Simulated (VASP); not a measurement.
A run of VASP 6.6.1 is set up as follows.

POSCAR

```
Rb
1.0
    2.5605399365     -4.4838815377      0.0000000000
    2.5605399365      4.4838815377      0.0000000000
    0.0000000000      0.0000000000      8.5224385799
Rb
2
Direct
    0.8397110000      0.1602890000      0.7500000000
    0.1602890000      0.8397110000      0.2500000000
```

The input INCAR.step1:

```
SYSTEM = Rb
ALGO = Normal
EDIFF = 1E-4
ENCUT = 520
GGA = PE
ISMEAR = 1
LASPH = .True.
LCHARG = .False.
LREAL = .False.
LWAVE = .True.
NBANDS = 16
NELM = 80
PREC = Accurate
SIGMA = 0.1
```

Contents of INCAR.step2:

```
SYSTEM = Rb
ALGO = Normal
EDIFF = 1E-6
ENCUT = 520
ISIF = 2
ISMEAR = 1
ISTART = 1
LASPH = .True.
LCHARG = .False.
LMIXTAU = .True.
LREAL = .False.
LWAVE = .False.
METAGGA = R2SCAN
NBANDS = 16
NELM = 80
PREC = Accurate
SIGMA = 0.1
```

File KPOINTS:

```
k-points
0
Gamma
  7 7 4
  0 0 0
```

Potentials or basis: VASP PAW PBE potentials, release 64 (Rb_sv).

The run is started by

```bash
$ cat potpaw_PBE.64/Rb_sv/POTCAR > POTCAR
$ cp INCAR.step1 INCAR
$ mpirun -np 1 vasp_std > vasp.out
$ cp INCAR.step2 INCAR
$ mpirun -np 1 vasp_std > vasp.out
```

(1) What does it give for the largest force?

(2) What does it give for the band gap on the k mesh?

## Answers

(1) 0.004 eV/Å.

(2) zero (bands 9 and 10 overlap by 2.01 eV).

Caveat: the PAW data sets were made with another functional, which shifts forces and pressure a little.

Timing: the r2SCAN single point behind this (2 atoms in its input) needed 12 min of wall time on one MPI rank of Intel Xeon Platinum 8375C (Ice Lake). The host was shared, so the time is rough.
